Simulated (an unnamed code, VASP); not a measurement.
# Two plane-wave programs on Si

File INCAR:

```
SYSTEM = Si
PREC     = Accurate       ! precision mode
ENCUT    = 520            ! plane-wave cutoff, eV
EDIFF    = 1E-6           ! SCF threshold, eV
ISMEAR   = 0              ! smearing method
SIGMA    = 0.05           ! smearing width, eV
LREAL    = .FALSE.        ! projectors in reciprocal space
LASPH    = .TRUE.         ! aspherical terms in the spheres
NELM     = 60             ! most SCF steps
ALGO     = Normal         ! electronic algorithm
ISIF     = 2              ! what is computed and relaxed
LWAVE    = .FALSE.        ! write WAVECAR
LCHARG   = .FALSE.        ! write CHGCAR
GGA      = PE             ! functional
NBANDS   = 16             ! bands
```

File KPOINTS:

```
regular mesh
0
G
  12 12 12
  0 0 0
```

File POSCAR:

```
Si
1.0
   -3.2104926853      3.2104926853      1.9285429561
    3.2104926853     -3.2104926853      1.9285429561
    3.2104926853      3.2104926853     -1.9285429561
Si
4
Direct
    0.1786105079      0.1786105079      0.3572210158
    0.8213894921      0.8213894921      0.6427789842
    0.1786105079      0.8213894921      0.0000000000
    0.8213894921      0.1786105079      0.0000000000
```

Input for the unnamed code:

```yaml
crystal:
  lattice:
    - [-3.2104926853, 3.2104926853, 1.9285429561]
    - [3.2104926853, -3.2104926853, 1.9285429561]
    - [3.2104926853, 3.2104926853, -1.9285429561]
  atoms:
    - { symbol: Si, position: [0.1786105079, 0.1786105079, 0.3572210158] }
    - { symbol: Si, position: [0.8213894921, 0.8213894921, 0.6427789842] }
    - { symbol: Si, position: [0.1786105079, 0.8213894921, 0.0] }
    - { symbol: Si, position: [0.8213894921, 0.1786105079, 0.0] }
basis:
  ecutwfc: 420
kpoints:
  mp_grid: { grid: [12, 12, 12] }
hamiltonian:
  xc: pbe
  pseudopotentials: { kind: paw, paw: { folder: soft_1 } }
scf:
  occupations: { method: gaussian, width: 0.05 }
output:
  forces: true
  stress: true
  eigenvalues: true
```

Alike in both runs: task single point; functional PBE; k mesh 12 × 12 × 12; occupations gaussian, width 0.05 eV; no spin polarisation.

|  | VASP | unnamed code |
| --- | --- | --- |
| version | VASP 6.6.1 | unnamed code |
| potentials or method | VASP PAW PBE potentials, release 64 (Si) | scalar-relativistic, plane waves, PAW |
| plane-wave cutoff (eV) | 520 | 420 |
| valence electrons in the cell | 16 | 16 |

```tsv
	VASP	unnamed code	unnamed code less VASP
gap on the k mesh at the Fermi level (eV)	none	none	-
pressure (GPa)	8.1	8.2	+0.08
traceless stress, the component that is largest in VASP (GPa)	-5.32	-5.30	+0.017
rms of the force components (eV/Å)	0.426	0.428	+0.0016
```

Atom by atom the forces differ by 0.002 eV/Å (rms over components). A gap of «none» marks a metal or a gap that the smearing closes. The functional is the same, so the differences come from potentials, cutoffs and numerics.

Time and hardware:

- unnamed code: 8.9 s of wall time on 1 thread of an AMD EPYC 7R43 (Zen 3), started by `dft run input.yaml --threads 1 --pin off --max-ram 2048MiB --backend cpu --events-out ev --progress --plain --runs-dir out`.

Each run was timed once on a host shared with other jobs, which can slow it. A run may also have computed things that aren't shown. The unnamed code was a development build.
